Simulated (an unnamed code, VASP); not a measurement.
**Mg2Al in VASP and in the unnamed code**

```
Mg Al
1.0
     0.00000    3.03542    3.03542
     3.03542    0.00000    3.03542
     3.03542    3.03542    0.00000
Mg Al
2 1
Direct
  0.25000 0.25000 0.25000
  0.75000 0.75000 0.75000
  0.00000 0.00000 0.00000
```

Alike in both runs: task relaxation of cell and atoms; functional PBE; k mesh 6 × 6 × 6; occupations gaussian, width 0.1 eV; no spin polarisation.

|  | VASP | unnamed code |
| --- | --- | --- |
| version | VASP 6.6.1 | unnamed code |
| potentials or method | VASP PAW PBE potentials, release 64 (Mg, Al), cutoff 600 eV | scalar-relativistic, plane waves, PAW |
| valence electrons in the cell | 7 | 23 |

The unnamed code gave:

* gap on the k mesh at the Fermi level, each at its own relaxed structure (eV): none
* relaxed volume (Å³/atom): 24.51
* relaxed cell length with the largest relative difference (Å): 4.702

**Question.** What did VASP give for the same quantities?

**Answer.** gap on the k mesh at the Fermi level, each at its own relaxed structure (eV): none; relaxed volume (Å³/atom): 24.37; relaxed cell length with the largest relative difference (Å): 4.694.

A gap of «none» marks a metal or a gap that the smearing closes. VASP's potentials hold 7 valence electrons a cell and the unnamed code's 23, so a difference there can come from the potentials and not from the codes.

Noted on VASP's run: the volume moved by over 15 %.

Run times:

- unnamed code: 8 s of wall time on 1 thread of an Arm Neoverse N1, started by `dft run input.yaml --threads 1 --pin off --max-ram 2048MiB --backend cpu --events-out ev --progress --plain --runs-dir out`.

Each run was timed once on a shared host, so it is rough. The unnamed code's time covers its whole relaxation, of 5 steps. The unnamed code was a development build.
